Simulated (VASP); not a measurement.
# GaAs (I-4m2) in VASP: further runs, part 3 of 3

VASP 6.6.1. The steps go on from the part before.

**4. Electric field gradients, PBE**

INCAR reads:

```
SYSTEM = GaAs
PREC     = Accurate       ! precision mode
ENCUT    = 400            ! plane-wave cutoff, eV
EDIFF    = 1E-8           ! SCF threshold, eV
ISMEAR   = 0              ! smearing method
SIGMA    = 0.01           ! smearing width, eV
LREAL    = .False.        ! projectors in reciprocal space
LASPH    = .True.         ! aspherical terms in the spheres
NELM     = 120            ! most SCF steps
ALGO     = Normal         ! electronic algorithm
ISIF     = 2              ! what is computed and relaxed
LWAVE    = .False.        ! write WAVECAR
LCHARG   = .False.        ! write CHGCAR
GGA      = PE             ! functional
LEFG     = .True.       
NBANDS   = 16             ! bands
GGA_COMPAT= .False.
```

KPOINTS reads:

```
regular mesh
0
Gamma
  8 8 8
  0 0 0
```

POSCAR reads:

```
GaAs
1.0
    0.0000000000      2.8194337500      2.8406325000
    2.8194337500      0.0000000000      2.8406325000
    2.8194337500      2.8194337500      0.0000000000
Ga As
1 1
Direct
    0.0000000000      0.0000000000      0.0000000000
    0.2500000000      0.2500000000      0.2500000000
```

Potentials or basis: VASP PAW PBE potentials, release 64 (Ga_d, As).

Command:

```console
$ cat potpaw_PBE.64/Ga_d/POTCAR potpaw_PBE.64/As/POTCAR > POTCAR
$ mpirun -np 1 vasp_std > vasp.out
```

OUTCAR:

```text
SYSTEM = GaAs
   PREC = Accurate
   ENCUT = 400
   EDIFF = 1E-8
   ISMEAR = 0
   LREAL = .False.
   LASPH = .True.
   NELM = 120
   ISIF = 2
   GGA = PE

 ion  position               nearest neighbor table
   1  0.000  0.000  0.000-   2 2.45   2 2.45   2 2.45   2 2.45
   2  0.250  0.250  0.250-   1 2.45   1 2.45   1 2.45   1 2.45

  LATTYP: Found a body centered tetragonal cell.
 ALAT       =     3.9872814475
 C/A-ratio  =     1.4248467471

  Lattice vectors:

 A1 = (  -2.8194337500,   0.0000000000,   2.8406325000)
 A2 = (   2.8194337500,   0.0000000000,   2.8406325000)
 A3 = (   0.0000000000,   2.8194337500,  -2.8406325000)

Analysis of symmetry for initial positions (statically):
=====================================================================
 Subroutine PRICEL returns:
 Original cell was already a primitive cell.

 Routine SETGRP: Setting up the symmetry group for a
 body centered tetragonal supercell.

 Subroutine GETGRP returns: Found  8 space group operations
 (whereof  8 operations were pure point group operations)
 out of a pool of 16 trial point group operations.

The static configuration has the point symmetry D_2d.

Analysis of symmetry for dynamics (positions and initial velocities):
=====================================================================
 Subroutine PRICEL returns:
 Original cell was already a primitive cell.

 Routine SETGRP: Setting up the symmetry group for a
 body centered tetragonal supercell.

 Subroutine GETGRP returns: Found  8 space group operations
 (whereof  8 operations were pure point group operations)
 out of a pool of 16 trial point group operations.

The dynamic configuration has the point symmetry D_2d.

 Subroutine INISYM returns: Found  8 space group operations
 (whereof  8 operations are pure point group operations),
 and found     1 'primitive' translations

----------------------------------------------------------------------------------------

                                     Primitive cell

  volume of cell :      45.1615

  direct lattice vectors                    reciprocal lattice vectors
     0.000000000  2.819433750  2.840632500    -0.177340574  0.177340574  0.176017137
     2.819433750  0.000000000  2.840632500     0.177340574 -0.177340574  0.176017137
     2.819433750  2.819433750  0.000000000     0.177340574  0.177340574 -0.176017137

  length of vectors
     4.002299298  4.002299298  3.987281447     0.306400703  0.306400703  0.306400703

  position of ions in fractional coordinates (direct lattice)
     0.000000000  0.000000000  0.000000000
     0.250000000  0.250000000  0.250000000

  ion indices of the primitive-cell ions
   primitive index   ion index
                 1           1
                 2           2

----------------------------------------------------------------------------------------

 KPOINTS: regular mesh

Automatic generation of k-mesh.
 Grid dimensions read from file:
 generate k-points for:    8    8    8
[... 72 lines left out ...]
   POTIM  = 0.5000    time-step for ionic-motion
   TEBEG  =    0.0;   TEEND  =   0.0 temperature during run
   PSTRESS=    0.0 pullay stress
   NELECT =      18.0000    total number of electrons
   NUPDOWN=      -1.0000    fix difference up-down
   EMIN   =  10.00;   EMAX   =-10.00  energy-range for DOS
   EFERMI =   0.00;   METHOD = LEGACY
   ISMEAR =     0;   SIGMA  =   0.01  broadening in eV -4-tet -1-fermi 0-gaus
   EFERMI_NEDOS =   21; number of points for ismear=-14 and -15
   IALGO  =     38    algorithm
   IMIX   =      4    mixing-type and parameters
     AMIX     =   0.40;   BMIX     =  1.00
     AMIX_MAG =   1.60;   BMIX_MAG =  1.00
  volume/ion in A,a.u.               =      22.58       152.38
  Fermi-wavevector in a.u.,A,eV,Ry     =   1.204785  2.276713 19.748935  1.451506
  Thomas-Fermi vector in A             =   2.340500
   LORBIT       =      0    0 simple, 1 ext, 2 COOP (PROOUT), +10 PAW based schemes
   GGA     = PE    functional components
   LHFCALC =     F    Hartree Fock is set to
   AEXX    =    0.0000 exact exchange contribution
   IVDW    =     0    specifies the selected vdW correction
   LEPSILON=     F    determine dielectric tensor
   LRPA    =     F    only Hartree local field effects (RPA)
 non-spin polarized calculation
 Gauss-broadening in eV      SIGMA  =   0.01
  energy-cutoff  :      400.00
  volume of cell :       45.16
 maximum number of plane-waves:       869
 NGX is ok and might be reduce to    28

 number of electron      17.9999985 magnetization

 Free energy of the ion-electron system (eV)
  ---------------------------------------------------
  ext. energy  EPLUGINS =         0.00000000
  ---------------------------------------------------
  free energy    TOTEN  =        -8.24519931 eV

  energy without entropy =       -8.24519931  energy(sigma->0) =       -8.24519931

 E-fermi :   4.0589     XC(G=0):  -9.5890

 val. band max:        3.9509593864   @ k =   0.0000   0.0000   0.0000
 cond. band min:       4.4587249275   @ k =   0.0000   0.0000   0.0000
 fundamental gap:      0.5077655411
 Fermi energy:         4.0589366500

 k-point     1 :       0.0000    0.0000    0.0000
  band No.  band energies     occupation
      1     -10.8734      2.00000
      2     -10.8715      2.00000
      3     -10.8715      2.00000
      4     -10.7936      2.00000
      5     -10.7923      2.00000
      6      -8.7920      2.00000
[... 433 lines left out ...]
      3     -10.8503      2.00000
      4     -10.7976      2.00000
      5     -10.7871      2.00000
      6      -7.5006      2.00000
[... 8 lines left out ...]
     15      14.1221      0.00000
     16      14.9466      0.00000

 [... further k-points ...]

------------------------ aborting loop because EDIFF is reached ----------------------------------------

  FORCE on cell =-STRESS in cart. coord.  units (eV):
  Direction    XX          YY          ZZ          XY          YZ          ZX
  --------------------------------------------------------------------------------------
  -------------------------------------------------------------------------------------
  Total        0.9711823      0.9711823      0.8448714      0.0000000      0.0000000     -0.0000000
  in kB       34.4542278     34.4542278     29.9731475      0.0000000      0.0000000     -0.0000000
  external PRESSURE =      32.9605344 kB  Pullay stress =       0.0000000 kB

 VOLUME and BASIS-vectors are now :
 -----------------------------------------------------------------------------
  energy-cutoff  :      400.00
  volume of cell :       45.16
      direct lattice vectors                 reciprocal lattice vectors
     0.000000000  2.819433750  2.840632500    -0.177340574  0.177340574  0.176017137
     2.819433750  0.000000000  2.840632500     0.177340574 -0.177340574  0.176017137
     2.819433750  2.819433750  0.000000000     0.177340574  0.177340574 -0.176017137

 POSITION                                       TOTAL-FORCE (eV/Angst)
 -----------------------------------------------------------------------------------
      0.00000      0.00000      0.00000         0.000000      0.000000     -0.000000
      1.40972      1.40972      1.42032        -0.000000     -0.000000      0.000000
 -----------------------------------------------------------------------------------
    total drift:                                0.000001      0.000001      0.000000

  FREE ENERGIE OF THE ION-ELECTRON SYSTEM (eV)
  ---------------------------------------------------
  free  energy   TOTEN  =        -8.2451993123 eV

  energy  without entropy=       -8.2451993123  energy(sigma->0) =       -8.24519931

 Electric field gradients (V/A^2)
---------------------------------------------------------------------
 ion       V_xx      V_yy      V_zz      V_xy      V_xz      V_yz
---------------------------------------------------------------------
   1       0.591     0.591    -1.183     0.004     0.003     0.003
   2      -0.957    -0.957     1.914    -0.000    -0.000    -0.000
---------------------------------------------------------------------

 Electric field gradients after diagonalization (V/A^2)
 (convention: |V_zz| > |V_xx| > |V_yy|)
----------------------------------------------------------------------
 ion       V_xx      V_yy      V_zz     asymmetry (V_yy - V_xx)/ V_zz
----------------------------------------------------------------------
   1       0.595     0.588    -1.183       0.006
   2      -0.957    -0.957     1.914       0.000
----------------------------------------------------------------------

           NMR quadrupolar parameters

 Cq : quadrupolar parameter    Cq=e*Q*V_zz/h
 eta: asymmetry parameters     (V_yy - V_xx)/ V_zz
 Q  : nuclear electric quadrupole moment in mb (millibarn)
----------------------------------------------------------------------
 ion       Cq(MHz)       eta       Q (mb)
----------------------------------------------------------------------
   1      -0.003       0.006       1.000
   2       0.005       0.000       1.000
----------------------------------------------------------------------
```

It took 36 s on 1 thread of Intel Xeon 8481C, shared host; peak memory 0.17 GiB.

What came out:

```
Free energy                             : -8.2452 eV
Pressure                                : 3.3 GPa
Band gap on the k mesh                  : 0.51 eV
Largest electric field gradient by atom : Ga -1.2; As +1.9 V/Å²
```

Electric field gradients, principal values (V/Å²):
```
atom   least  middle  greatest (by size)
1 Ga   0.588   0.595              -1.183
2 As  -0.957  -0.957               1.914
```

Caveat: the cell stands under pressure; semilocal functionals underestimate gaps, and a narrow one can read as zero; without QUAD_EFG the Cq values of the log hold for a quadrupole moment of 1 mb, not for the nuclei. A k mesh can miss the band edges.
